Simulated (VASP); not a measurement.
Wanted: the native input for a VASP 6.6.1 run.

```
Task                   : single point
Functional             : PBE
Potentials or basis    : VASP PAW PBE potentials, release 64 (Fe, Pt)
Cutoff                 : 520 eV
k mesh                 : 20 × 20 × 14
Occupations            : gaussian, width 0.1 eV
Spin                   : collinear spin, ferromagnetic start
Starting moments       : [3.28, 0.42] μB
Dipole correction      : no
Further INCAR settings : ALGO = Normal; EDIFF = 1e-07; NBANDS = 20
```

The structure of FePt lies in POSCAR:

```
FePt
1.0
    2.6182046827      0.0000000000      0.0000000000
    0.0000000000      2.6182046827      0.0000000000
    0.0000000000      0.0000000000      3.6000327986
Fe Pt
1 1
Direct
    0.5000000000      0.5000000000      0.5000000000
    0.0000000000      0.0000000000      0.0000000000
```

These files were run (other wordings do the same):

INCAR

```
PREC = Accurate
ENCUT = 520
EDIFF = 1E-7
ISMEAR = 0
SIGMA = 0.1
LREAL = False
LASPH = True
NELM = 150
ALGO = Normal
ISIF = 2
LWAVE = False
LCHARG = True
ISPIN = 2
MAGMOM = 3.28 0.42
LORBIT = 11
LMAXMIX = 4
GGA = PE
LELF = True
LVHAR = True
NBANDS = 20
```

KPOINTS

```
Automatic mesh
0
Gamma
  20 20 14
```

Potentials or basis: VASP PAW PBE potentials, release 64 (Fe, Pt).

Launch:

```sh
$ cat potpaw_PBE.64/Fe/POTCAR potpaw_PBE.64/Pt/POTCAR > POTCAR
$ mpirun -np 1 vasp_std > vasp.out
```

Results of the run:

```json
{
 "Pressure": "35.1 GPa",
 "Net moment": "3.08 μB per cell",
 "Site moments": "Fe +2.71; Pt +0.32 μB",
 "Valence electrons inside the program's atomic spheres": "Fe 7.25; Pt 9.73"
}
```

Caveat: the cell stands under pressure.

Wall time 4.8 min on 1 thread of Intel(R) Xeon(R) Platinum 8488C (Sapphire Rapids) (shared host), peak memory 0.49 GiB.
